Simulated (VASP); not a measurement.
Fe2Ge, 6 atoms in the cell. It takes space group P6_3/mmc (No. 194, hexagonal). The conventional cell has a = 4.133 Å, b = 4.133 Å, c = 5.009 Å, α = 90.00°, β = 90.00°, γ = 120.00°. Fe (site symmetry -3m) has 8 Fe at 2.50 to 2.69 Å and 6 Ge at 2.69 Å within 3.3 Å. Fe (site symmetry -6m2) has 5 Ge at 2.39 to 2.50 Å and 6 Fe at 2.69 Å within 3.2 Å. Within 3.2 Å of Ge (site symmetry -6m2) lie 11 Fe at 2.39 to 2.69 Å. 

- Program: VASP 6.6.1
- Task: single point
- Functional: PBEsol
- Potentials or basis: VASP PAW PBE potentials, release 64 (Fe, Ge_d)
- Cutoff: 600 eV
- k mesh: 6 × 6 × 5
- Occupations: fermi-dirac, width 0.1 eV
- Spin: collinear spin, ferromagnetic start
- Starting moments: [4.5, 4.5, 4.5, 4.5, 0.0, 0.0] μB
- Dipole correction: no
- Further INCAR settings: ALGO = Normal; EDIFF = 1e-06; NBANDS = 43

Potentials or basis: VASP PAW PBE potentials, release 64 (Fe, Ge_d).

Command:

```console
$ cat potpaw_PBE.64/Fe/POTCAR potpaw_PBE.64/Ge_d/POTCAR > POTCAR
$ mpirun -np 1 vasp_std > vasp.out
```

Hardware: 1 thread of Oxide Virtual Turin-like Processor, with other jobs on the host.

Problem. Estimate the wall time of this run.

Solution. Wall time 5.2 min on 1 thread of Oxide Virtual Turin-like Processor, with other jobs on the host, peak memory 0.29 GiB. Counts: scf iterations 18, k points 21.
